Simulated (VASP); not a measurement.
## Na2S: single point with r2SCAN

The system is Na2S.

```xyz
3
Lattice="0.0614 3.2554 3.2554 3.2554 0.0614 3.2554 3.3168 3.3168 0.0000" Properties=species:S:1:pos:R:3 pbc="T T T"
S     0.0000    0.0000    0.0000
Na    1.6584    1.6584    1.6099
Na    4.9752    4.9752    4.9010
```

This cell differs from its parent crystal: shear xy strain +3.8%.

* Program: VASP 6.6.1
* Task: single point
* Functional: r2SCAN
* Potentials or basis: VASP PAW PBE potentials, release 64 (S, Na_pv)
* Cutoff: 520 eV
* k mesh: 8 × 8 × 8
* Occupations: gaussian, width 0.01 eV
* Spin: no spin polarisation

| Item | Value |
| --- | --- |
| Pressure | -0.1 GPa |
| Largest force | 0.006 eV/Å |
| Band gap on the k mesh | 3.05 eV, direct |

Forces in eV/Å, atoms in the order of the input:
```
S    0.000  0.000  0.000
Na   0.000  0.000 -0.006
Na   0.000  0.000  0.006
```

Stress tensor (GPa, compression positive):
```
-0.09 -0.73  0.00
-0.73 -0.09  0.00
 0.00  0.00 -0.07
```

Levels at points of the mesh, in eV from the valence-band top:
```tsv
k point	band 6	band 7	band 8	band 9	band 10	band 11	band 12	band 13	band 14	band 15
(0.00, 0.00, 0.00)	-23.03	-10.63	-0.10	-0.06	0.00	3.05	8.19	8.42	8.65	9.81
(0.50, 0.00, 0.00)	-23.05	-10.37	-1.66	-0.23	-0.19	5.48	6.94	7.46	7.65	11.94
(0.50, 0.50, 0.00)	-23.02	-10.30	-1.50	-0.59	-0.42	4.13	6.73	9.37	10.46	10.67
(0.00, 0.00, 0.50)	-23.05	-10.39	-1.70	-0.17	-0.13	5.54	6.90	7.63	7.83	11.78
(0.50, 0.00, 0.50)	-23.02	-10.30	-1.49	-0.51	-0.51	4.14	6.72	9.35	10.56	10.57
```

Run time: 4 min on 1 thread of Intel(R) Xeon(R) Platinum 8375C CPU @ 2.90GHz (Ice Lake) (shared host), peak memory 0.26 GiB.

Caveat: the cell differs from its parent crystal (shear xy strain +3.8%); the PAW data sets were made with another functional, which shifts forces and pressure a little. A k mesh can miss the band edges.
